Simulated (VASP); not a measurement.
# Be16H (a cell with a defect) in VASP: relaxation of the atoms with PBE

Aim: the relaxation of the atoms of Be16H (a cell with a defect) with PBE.

Program: VASP 6.6.1. These are calculated values, not measurements. Logs are shortened: lines on timing, memory, paths and dates and some standing lists are left out, and cuts for length are marked.

## Step 1: The cell of the first run

The cell holds a defect, 17 atoms: a = 4.580 Å, b = 3.966 Å, c = 7.177 Å, α = 90.00°, β = 90.00°, γ = 90.00°.

## Step 2: Relaxation of the atoms, PBE

INCAR

```
  PREC = Accurate
  ENCUT = 520
  EDIFF = 1E-7
  ISMEAR = 0
  SIGMA = 0.1
  LREAL = Auto
  LASPH = T
  NELM = 100
  ALGO = Normal
  ISIF = 2
  LWAVE = F
  LCHARG = F
  GGA = PE
  IBRION = 2
  NSW = 80
  EDIFFG = -0.03
```

KPOINTS

```
Automatic mesh
0
Gamma
  4 4 3
```

POSCAR

```
Be16H
1.0
   -2.2900000000     -3.9663960000      0.0000000000
    3.4350000000     -1.9831980000      0.0000000000
    0.0000000000      0.0000000000      7.1768600000
Be H
16 1
Direct
    0.7500000000      0.5000000000      0.0000000000
    0.5000000000      0.3333333000      0.2500000000
    0.7500000000      0.5000000000      0.5000000000
    0.5000000000      0.3333333000      0.7500000000
    0.5000000000      0.0000000000      0.0000000000
    0.2500000000      0.8333333000      0.2500000000
    0.5000000000      0.0000000000      0.5000000000
    0.2500000000      0.8333333000      0.7500000000
    0.2500000000      0.5000000000      0.0000000000
    0.0000000000      0.3333333000      0.2500000000
    0.2500000000      0.5000000000      0.5000000000
    0.0000000000      0.3333333000      0.7500000000
    0.0000000000      0.0000000000      0.0000000000
    0.7500000000      0.8333333000      0.2500000000
    0.0000000000      0.0000000000      0.5000000000
    0.7500000000      0.8333333000      0.7500000000
    0.7580952000      0.1707239000      0.3772900000
```

Potentials or basis: VASP PAW PBE potentials, release 64 (Be, H).

Launch:

```bash
$ cat potpaw_PBE.64/Be/POTCAR potpaw_PBE.64/H/POTCAR > POTCAR
$ mpirun -np 1 vasp_std > vasp.out
```

OUTCAR:

```text
PREC = Accurate
   ENCUT = 520
   EDIFF = 1E-7
   ISMEAR = 0
   LREAL = Auto
   LASPH = T
   NELM = 100
   ISIF = 2
   GGA = PE
   IBRION = 2
   NSW = 80
   EDIFFG = -0.03

 ion  position               nearest neighbor table
   1  0.750  0.500  0.000-  14 2.23  16 2.23   2 2.23   4 2.23  10 2.23  12 2.23   9 2.29  13 2.29
                             5 2.29   9 2.29  13 2.29   5 2.29
   2  0.500  0.333  0.250-  17 1.63   7 2.23   5 2.23   3 2.23   1 2.23  11 2.23   9 2.23  14 2.29
                            10 2.29   6 2.29  10 2.29  14 2.29   6 2.29
   3  0.750  0.500  0.500-  17 1.58  16 2.23  14 2.23   4 2.23   2 2.23  12 2.23  10 2.23  11 2.29
                            15 2.29   7 2.29  11 2.29  15 2.29   7 2.29
   4  0.500  0.333  0.750-   5 2.23   7 2.23   1 2.23   3 2.23   9 2.23  11 2.23  12 2.29  16 2.29
                             8 2.29  12 2.29  16 2.29   8 2.29
   5  0.500  0.000  0.000-   2 2.23   4 2.23   6 2.23   8 2.23  14 2.23  16 2.23   1 2.29  13 2.29
                             9 2.29  13 2.29   9 2.29   1 2.29
   6  0.250  0.833  0.250-   9 2.23  11 2.23   5 2.23   7 2.23  13 2.23  15 2.23  14 2.29   2 2.29
                            10 2.29  14 2.29  10 2.29   2 2.29
   7  0.500  0.000  0.500-  17 1.62   4 2.23   2 2.23   8 2.23   6 2.23  16 2.23  14 2.23   3 2.29
                            15 2.29  11 2.29  15 2.29  11 2.29   3 2.29
   8  0.250  0.833  0.750-   9 2.23  11 2.23   5 2.23   7 2.23  13 2.23  15 2.23   4 2.29  16 2.29
                            12 2.29  16 2.29  12 2.29   4 2.29
   9  0.250  0.500  0.000-   6 2.23   8 2.23  10 2.23  12 2.23   2 2.23   4 2.23   1 2.29   5 2.29
                            13 2.29   1 2.29  13 2.29   5 2.29
  10  0.000  0.333  0.250-  17 1.57  15 2.23  13 2.23  11 2.23   9 2.23   3 2.23   1 2.23   6 2.29
                             2 2.29  14 2.29   2 2.29  14 2.29   6 2.29
  11  0.250  0.500  0.500-   6 2.23   8 2.23  10 2.23  12 2.23   2 2.23   4 2.23   7 2.29   3 2.29
                            15 2.29   3 2.29  15 2.29   7 2.29
  12  0.000  0.333  0.750-  13 2.23  15 2.23   9 2.23  11 2.23   1 2.23   3 2.23   4 2.29   8 2.29
                            16 2.29   4 2.29  16 2.29   8 2.29
  13  0.000  0.000  0.000-  10 2.23  12 2.23  14 2.23  16 2.23   6 2.23   8 2.23   5 2.29   9 2.29
                             1 2.29   5 2.29   9 2.29   1 2.29
  14  0.750  0.833  0.250-  17 1.62   3 2.23   1 2.23  15 2.23  13 2.23   7 2.23   5 2.23  10 2.29
                             6 2.29   2 2.29   6 2.29  10 2.29   2 2.29
  15  0.000  0.000  0.500-  17 1.57  12 2.23  10 2.23  16 2.23  14 2.23   8 2.23   6 2.23   7 2.29
                            11 2.29   3 2.29   7 2.29  11 2.29   3 2.29
  16  0.750  0.833  0.750-   1 2.23   3 2.23  13 2.23  15 2.23   5 2.23   7 2.23   8 2.29  12 2.29
                             4 2.29   8 2.29  12 2.29   4 2.29
  17  0.758  0.171  0.377-  15 1.57  10 1.57   3 1.58  14 1.62   7 1.62   2 1.63

  LATTYP: Found a simple orthorhombic cell.
 ALAT       =     3.9663962620
 B/A-ratio  =     1.1547004875
 C/A-ratio  =     1.8094157835

  Lattice vectors:

 A1 = (  -3.4350000000,   1.9831980000,   0.0000000000)
 A2 = (  -2.2900000000,  -3.9663960000,   0.0000000000)
 A3 = (   0.0000000000,   0.0000000000,   7.1768600000)

Analysis of symmetry for initial positions (statically):
=====================================================================
 Subroutine PRICEL returns:
 Original cell was already a primitive cell.

 Routine SETGRP: Setting up the symmetry group for a
 simple orthorhombic supercell.

 Subroutine GETGRP returns: Found  1 space group operations
 (whereof  1 operations were pure point group operations)
 out of a pool of  8 trial point group operations.

The static configuration has the point symmetry C_1 .

Analysis of symmetry for dynamics (positions and initial velocities):
=====================================================================
 Subroutine PRICEL returns:
 Original cell was already a primitive cell.

 Routine SETGRP: Setting up the symmetry group for a
 simple orthorhombic supercell.

 Subroutine GETGRP returns: Found  1 space group operations
 (whereof  1 operations were pure point group operations)
 out of a pool of  8 trial point group operations.

The dynamic configuration has the point symmetry C_1 .

 Subroutine INISYM returns: Found  1 space group operations
 (whereof  1 operations are pure point group operations),
 and found     1 'primitive' translations

----------------------------------------------------------------------------------------

                                     Primitive cell

  volume of cell :     130.3755

  direct lattice vectors                    reciprocal lattice vectors
    -2.290000000 -3.966396000  0.000000000    -0.109170306 -0.189088533  0.000000000
     3.435000000 -1.983198000  0.000000000     0.218340611 -0.126059022  0.000000000
     0.000000000  0.000000000  7.176860000     0.000000000  0.000000000  0.139336702
[... 56 lines left out ...]
     0.000000000  0.000000000  0.046445567     0.000000000  0.000000000  0.333333333

  Length of vectors
     0.054585156  0.063029507  0.046445567

  Shift w.r.t. Gamma in fractional coordinates (k-lattice)
     0.000000000  0.000000000  0.000000000

 Subroutine IBZKPT returns following result:
 ===========================================

 Found     26 irreducible k-points:

 Following reciprocal coordinates:
            Coordinates               Weight
  0.000000  0.000000  0.000000      1.000000
  0.250000  0.000000  0.000000      2.000000
  0.500000  0.000000  0.000000      1.000000
  0.000000  0.250000  0.000000      2.000000
  0.250000  0.250000  0.000000      2.000000
 -0.250000  0.250000  0.000000      2.000000
[... 16 lines left out ...]
  0.000000  0.500000  0.333333      2.000000
  0.250000  0.500000  0.333333      2.000000
 [... further k-points ...]
   k-points           NKPTS =     26   k-points in BZ     NKDIM =     26   number of bands    NBANDS=     25
   number of dos      NEDOS =    301   number of ions     NIONS =     17
   total plane-waves  NPLWV =  58320
   dimension x,y,z NGX =    36 NGY =   30 NGZ =   54
   dimension x,y,z NGXF=    72 NGYF=   60 NGZF=  108
   ions per type =              16   1
   NGX,Y,Z   is equivalent  to a cutoff of  13.07, 12.57, 12.51 a.u.
   NGXF,Y,Z  is equivalent  to a cutoff of  26.13, 25.15, 25.02 a.u.
 SYSTEM =  unknown system
   PREC   = accura    normal or accurate (medium, high low for compatibility)
   ISTART =      0    job   : 0-new  1-cont  2-samecut
   ICHARG =      2    charge: 1-file 2-atom 10-const
   ISPIN  =      1    spin polarized calculation?
   LNONCOLLINEAR =      F non collinear calculations
   LSORBIT =      F    spin-orbit coupling
   LASPH  =      T    aspherical Exc in radial PAW
   ENCUT  =  520.0 eV  38.22 Ry    6.18 a.u.   8.52  7.37 13.34*2*pi/ulx,y,z
   NELM   =    100;   NELMIN=  2; NELMDL= -5     # of ELM steps
   EDIFF  = 0.1E-06   stopping-criterion for ELM
   LREAL  =      T    real-space projection
   EDIFFG = -.3E-01   stopping-criterion for IOM
   NSW    =     80    number of steps for IOM
   IBRION =      2    ionic relax: 0-MD 1-quasi-New 2-CG
   NFREE  =      1    steps in history (QN), initial steepest desc. (CG)
   ISIF   =      2    stress and relaxation
   ISYM   =      2    0-nonsym 1-usesym 2-fastsym
   POTIM  = 0.5000    time-step for ionic-motion
   TEBEG  =    0.0;   TEEND  =   0.0 temperature during run
   PSTRESS=    0.0 pullay stress
   NELECT =      33.0000    total number of electrons
   NUPDOWN=      -1.0000    fix difference up-down
   EMIN   =  10.00;   EMAX   =-10.00  energy-range for DOS
   EFERMI =   0.00;   METHOD = LEGACY
   ISMEAR =     0;   SIGMA  =   0.10  broadening in eV -4-tet -1-fermi 0-gaus
   EFERMI_NEDOS =   21; number of points for ismear=-14 and -15
   IALGO  =     38    algorithm
   IMIX   =      4    mixing-type and parameters
     AMIX     =   0.40;   BMIX     =  1.00
     AMIX_MAG =   1.60;   BMIX_MAG =  1.00
  volume/ion in A,a.u.               =       7.67        51.75
  Fermi-wavevector in a.u.,A,eV,Ry     =   1.035573  1.956950 14.591049  1.072412
  Thomas-Fermi vector in A             =   2.169923
   LORBIT       =      0    0 simple, 1 ext, 2 COOP (PROOUT), +10 PAW based schemes
   GGA     = PE    functional components
   LHFCALC =     F    Hartree Fock is set to
   AEXX    =    0.0000 exact exchange contribution
   IVDW    =     0    specifies the selected vdW correction
   LEPSILON=     F    determine dielectric tensor
   LRPA    =     F    only Hartree local field effects (RPA)
 conjugate gradient relaxation of ions
 non-spin polarized calculation
 Gauss-broadening in eV      SIGMA  =   0.10
  energy-cutoff  :      520.00
  volume of cell :      130.38
 maximum number of plane-waves:      3529
 NGX is ok and might be reduce to    36

--------------------------------------- Ionic step        1  -------------------------------------------

 number of electron      33.0000000 magnetization

 Free energy of the ion-electron system (eV)
  ---------------------------------------------------
  ext. energy  EPLUGINS =         0.00000000
  ---------------------------------------------------
  free energy    TOTEN  =       -61.61743968 eV

  energy without entropy =      -61.60452128  energy(sigma->0) =      -61.61098048

------------------------ aborting loop because EDIFF is reached ----------------------------------------

  FORCE on cell =-STRESS in cart. coord.  units (eV):
  Direction    XX          YY          ZZ          XY          YZ          ZX
  --------------------------------------------------------------------------------------
  -------------------------------------------------------------------------------------
  Total        0.8740213     -0.4101375     -0.1536475     -1.1144061     -0.1056533      0.1826832
  in kB       10.7407984     -5.0401570     -1.8881656    -13.6948740     -1.2983673      2.2449842
  external PRESSURE =       1.2708253 kB  Pullay stress =       0.0000000 kB
[... 293 lines left out ...]
--------------------------------------- Ionic step        7  -------------------------------------------

 number of electron      33.0000000 magnetization

 Free energy of the ion-electron system (eV)
  ---------------------------------------------------
  ext. energy  EPLUGINS =         0.00000000
  ---------------------------------------------------
  free energy    TOTEN  =       -61.72026560 eV

  energy without entropy =      -61.71063650  energy(sigma->0) =      -61.71545105

 E-fermi :   7.5419     XC(G=0): -10.5854

 val. band max:        7.4542993271   @ k =   0.2500   0.0000   0.0000
 cond. band min:       7.5957867665   @ k =   0.5000   0.0000   0.0000
 fundamental gap:      0.1414874393
 Fermi energy:         7.5418839601

 k-point     1 :       0.0000    0.0000    0.0000
  band No.  band energies     occupation
      1      -5.1859      2.00000
      2      -3.0160      2.00000
      3      -2.1755      2.00000
      4      -0.2037      2.00000
      5       0.9662      2.00000
      6       1.5598      2.00000
[... 661 lines left out ...]
     24      11.2415      0.00000
     25      12.4939      0.00000

 [... further k-points ...]
[... 5 lines left out ...]
  --------------------------------------------------------------------------------------
  -------------------------------------------------------------------------------------
  Total        0.5441590     -0.3160921     -0.5262548     -0.7453026     -0.2350315      0.4075203
  in kB        6.6871399     -3.8844379     -6.4671151     -9.1589819     -2.8882885      5.0079937
  external PRESSURE =      -1.2214711 kB  Pullay stress =       0.0000000 kB
[... 32 lines left out ...]
  FREE ENERGIE OF THE ION-ELECTRON SYSTEM (eV)
  ---------------------------------------------------
  free  energy   TOTEN  =       -61.7202656028 eV

  energy  without entropy=      -61.7106364979  energy(sigma->0) =      -61.71545105

 reached required accuracy - stopping structural energy minimisation
```

It used 700 s of CPU time on 1 thread of Intel Xeon 8481C, with other jobs on the host.

What came out:

```yaml
Free_energy: -61.7203 eV
Energy_gained_by_relaxing: 6.0 meV/atom
Ionic_steps: 7
Pressure_after_relaxing: -0.1 GPa
Largest_force_after_relaxing: 0.029 eV/Å
Band_gap_on_the_k_mesh: zero (an odd number of electrons rules out a gap without spin polarisation)
```

Forces on the atoms (eV/Å):
```
Be   0.002 -0.004 -0.001
Be   0.000 -0.002  0.004
Be   0.007 -0.007 -0.003
Be   0.008 -0.007  0.003
Be  -0.007  0.002 -0.002
Be   0.004 -0.001  0.018
Be  -0.001 -0.003 -0.002
Be   0.001 -0.002 -0.002
Be  -0.002  0.000  0.006
Be  -0.002  0.000  0.004
Be  -0.001  0.002 -0.015
Be   0.007 -0.008  0.004
Be  -0.007  0.001 -0.003
Be  -0.011  0.004  0.002
Be   0.004 -0.002 -0.003
Be  -0.003 -0.001  0.000
H    0.002  0.027 -0.012
```

Step by step:
```
step  energy change (eV)  largest force (eV/Å)  pressure (GPa)
   1              0.0000                0.6790            0.13
   2             -0.0791                0.2495           -0.09
   3             -0.0939                0.1894           -0.13
   4             -0.1000                0.0895           -0.13
   5             -0.1019                0.0419           -0.12
   6             -0.1026                0.0349           -0.12
   7             -0.1028                0.0295           -0.12
```

Final structure:
```yaml
crystal:
  lattice:
    - [-2.29000, -3.96640, 0.00000]
    - [3.43500, -1.98320, 0.00000]
    - [0.00000, 0.00000, 7.17686]
  atoms:
    - { symbol: Be, position: [0.75012, 0.49499, 0.99718] }
    - { symbol: Be, position: [0.49090, 0.33775, 0.24623] }
    - { symbol: Be, position: [0.75002, 0.50810, 0.50432] }
    - { symbol: Be, position: [0.49837, 0.33435, 0.75004] }
    - { symbol: Be, position: [0.49835, 0.99916, 0.00019] }
    - { symbol: Be, position: [0.25070, 0.82875, 0.24852] }
    - { symbol: Be, position: [0.49083, 0.99585, 0.50396] }
    - { symbol: Be, position: [0.25028, 0.82949, 0.75289] }
    - { symbol: Be, position: [0.25027, 0.50413, 0.99715] }
    - { symbol: Be, position: [0.00957, 0.33859, 0.24608] }
    - { symbol: Be, position: [0.25073, 0.50487, 0.50167] }
    - { symbol: Be, position: [0.00201, 0.33439, 0.75001] }
    - { symbol: Be, position: [0.00203, 0.99912, 0.00023] }
    - { symbol: Be, position: [0.75002, 0.82611, 0.24605] }
    - { symbol: Be, position: [0.00962, 0.99494, 0.50412] }
    - { symbol: Be, position: [0.75012, 0.83862, 0.75313] }
    - { symbol: H, position: [0.75416, 0.16817, 0.37553] }
```

Caveat: the k points lie up to 0.40 Å⁻¹ apart, too coarse for converged energies and pressures of a metal.

The gap in the log of VASP goes by the Fermi energy; the results here count the filled bands.